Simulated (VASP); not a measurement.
NaBe2Se2:

```
Na Be Se
1.0
     3.67228    0.00000    0.00000
    -1.83614    3.18028    0.00000
     0.00000    0.00000    8.01116
Na Be Se
1 2 2
Cartesian
  0.0000 0.0000 4.0056
  0.0000 2.1202 1.1728
  0.0000 2.1202 6.8384
  1.8362 1.0601 1.8307
  1.8362 1.0601 6.1804
```

* Program: VASP 6.6.1
* Task: relaxation of cell and atoms
* Functional: revPBE
* Potentials or basis: VASP PAW PBE potentials, release 64 (Na_pv, Be, Se)
* Cutoff: 600 eV
* k mesh: 6 × 6 × 3
* Occupations: fermi-dirac, width 0.05 eV
* Spin: no spin polarisation

At the start: pressure 1.5 GPa; volume 18.71 Å³/atom.

Task: How do energy, volume and symmetry change on relaxing?

Result: Over 8 steps the energy falls by 2.7 meV/atom and the volume is 19.30 Å³/atom (+3.1 %); space group P-6m2 (No. 187, to 0.1 Å) before and after.

The path:
```
step  energy change (eV)  largest force (eV/Å)  pressure (GPa)  volume (Å³)
   1              0.0000                0.0385            1.54        93.56
   2             -0.0122                0.0336            0.11        96.01
   3             -0.0122                0.0353            0.01        96.17
   4             -0.0122                0.0347            0.04        96.11
   5             -0.0129                0.0306            0.01        96.27
   6             -0.0132                0.0261           -0.01        96.43
   7             -0.0133                0.0191           -0.01        96.44
   8             -0.0135                0.0011           -0.01        96.48
```

Final structure:
```xyz
5
Lattice="3.7041 0.0000 0.0000 -1.8521 3.2078 0.0000 0.0000 0.0000 8.1198" Properties=species:S:1:pos:R:3 pbc="T T T"
Na    3.7041    0.0000    4.0599
Be    0.0000    2.1385    1.1804
Be    0.0000    2.1385    6.9394
Se    1.8520    1.0693    1.8450
Se    1.8520    1.0693    6.2748
```

Caveat: the PAW data sets were made with another functional, which shifts forces and pressure a little.

Timing: the revPBE cell relaxation behind this (5 atoms in its input) took 2 min (wall time) on one MPI rank of Intel Xeon Platinum 8488C (Sapphire Rapids). The command was `mpirun -np 1 vasp_std > vasp.out`. The host was shared, so the time is rough.
